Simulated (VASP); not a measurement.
A run of VASP 6.6.1:

File INCAR:

```
SYSTEM = MgI2
  PREC = Accurate
  ENCUT = 520
  EDIFF = 1E-7
  ISMEAR = 0
  SIGMA = 0.05
  LREAL = .FALSE.
  LASPH = .TRUE.
  NELM = 100
  ALGO = Normal
  ISIF = 2
  LWAVE = .FALSE.
  LCHARG = .TRUE.
  LDIPOL = .TRUE.
  IDIPOL = 3
  DIPOL = 0.5 0.5 0.404
  GGA = PE
  IVDW = 12
  LELF = .TRUE.
  LVHAR = .TRUE.
  LVACPOTAV = .TRUE.
  NBANDS = 25
```

The input KPOINTS:

```
Automatic mesh
0
G
  9 9 1
  0 0 0
```

File POSCAR:

```
MgI2
1.0
    4.1311066128      0.0000000000      0.0000000000
   -2.0655533064      3.5776432724      0.0000000000
    0.0000000000      0.0000000000     24.2265084657
I Mg
4 2
Direct
    0.3333333333      0.6666666667      0.1857469477
    0.6666666667      0.3333333333      0.3245723272
    0.6666666667      0.7777777778      0.4826636182
    1.0000000000      0.4444444444      0.6214889978
    0.0000000000      0.0000000000      0.2551596374
    0.3333333333      0.1111111111      0.5520763080
```

Potentials or basis: VASP PAW PBE potentials, release 64 (I, Mg).

The run is started by

```sh
$ cat potpaw_PBE.64/I/POTCAR potpaw_PBE.64/Mg/POTCAR > POTCAR
$ mpirun -np 1 vasp_std > vasp.out
```

Hardware: 1 thread of Intel(R) Xeon(R) 6975P-C (Granite Rapids) (shared host).

Task: Estimate the wall time of this run.

Result: It took 5 min on 1 thread of Intel(R) Xeon(R) 6975P-C (Granite Rapids), on a shared host, peak memory 0.64 GiB. Counts: scf iterations 22, k points 41.
